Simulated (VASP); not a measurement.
The system is Hf2H5.

```
Hf H
1.0
    -2.26160    2.26160    3.63316
     2.26160   -2.26160    3.63316
     2.26160    2.26160   -3.63316
Hf H
2 5
Direct
  0.71060 0.71060 0.00000
  0.28940 0.28940 0.00000
  0.18217 0.68217 0.50000
  0.68217 0.18217 0.50000
  0.81783 0.31783 0.50000
  0.31783 0.81783 0.50000
  0.50000 0.50000 0.00000
```

The cell was generated, and may not be a known phase.

```yaml
Program: VASP 6.6.1
Task: relaxation of cell and atoms
Functional: PBE
Potentials_or_basis: VASP PAW PBE potentials, release 64 (Hf_pv, H)
Cutoff: 500 eV
k_mesh: 5 × 5 × 5
Occupations: gaussian, width 0.2 eV
Spin: no spin polarisation
```

At the start: pressure 2.8 GPa; volume 10.62 Å³/atom.

How do energy, volume and symmetry change on relaxing?

Over 17 steps the energy falls by 701.5 meV/atom and the volume is 10.37 Å³/atom (-2.4 %); space group I4/mmm (No. 139, to 0.1 Å) before and after.

Step by step:
| step | energy change (eV) | largest force (eV/Å) | pressure (GPa) | volume (Å³) |
| --- | --- | --- | --- | --- |
| 1 | 0.0000 | 6.5060 | 2.82 | 74.33 |
| 2 | -2.3522 | 1.9124 | -8.12 | 75.77 |
| 3 | -2.3714 | 1.6053 | -8.16 | 75.66 |
| 4 | -3.3681 | 1.8688 | -0.30 | 70.12 |
| 5 | -3.5657 | 1.9687 | 5.85 | 67.25 |
| 6 | -4.3349 | 1.6380 | 1.97 | 69.07 |
| 7 | -4.7254 | 0.3821 | -2.81 | 71.57 |
| 8 | -4.7272 | 0.4936 | -2.54 | 71.40 |
| 9 | -4.7986 | 0.2714 | 0.84 | 69.56 |
| 10 | -4.8006 | 0.2712 | 1.52 | 69.21 |
| 11 | -4.8457 | 0.2507 | 1.35 | 69.98 |
| 12 | -4.8739 | 0.4071 | 1.23 | 71.42 |
| 13 | -4.8960 | 0.1479 | 0.13 | 72.64 |
| 14 | -4.8982 | 0.1243 | -0.28 | 73.13 |
| 15 | -4.9051 | 0.0872 | -0.05 | 72.85 |
| 16 | -4.9090 | 0.1159 | 0.30 | 72.43 |
| 17 | -4.9103 | 0.0230 | 0.10 | 72.58 |

Final structure:
```cif
data_structure
_symmetry_space_group_name_H-M 'P 1'
_symmetry_Int_Tables_number 1
_cell_length_a 5.4569
_cell_length_b 5.4569
_cell_length_c 5.4569
_cell_angle_alpha 137.769
_cell_angle_beta 137.769
_cell_angle_gamma 61.257
_cell_volume 72.58
loop_
_atom_site_label
_atom_site_type_symbol
_atom_site_fract_x
_atom_site_fract_y
_atom_site_fract_z
_atom_site_occupancy
Hf1 Hf 0.70451 0.70451 0.00000 1
Hf2 Hf 0.29549 0.29549 0.00000 1
H1 H 0.14677 0.64677 0.50000 1
H2 H 0.64677 0.14677 0.50000 1
H3 H 0.85323 0.35323 0.50000 1
H4 H 0.35323 0.85323 0.50000 1
H5 H 0.50000 0.50000 0.00000 1
```

Caveat: an odd number of electrons without spin polarisation forces a metal; a magnetic or distorted state may lie lower.

Time and hardware: the PBE cell relaxation behind this (7 atoms in its input) took 7.6 min (wall time) on one MPI rank of Intel Xeon (Emerald Rapids). Command: `mpirun -np 1 vasp_std > vasp.out`. The host was shared, so the time is rough.
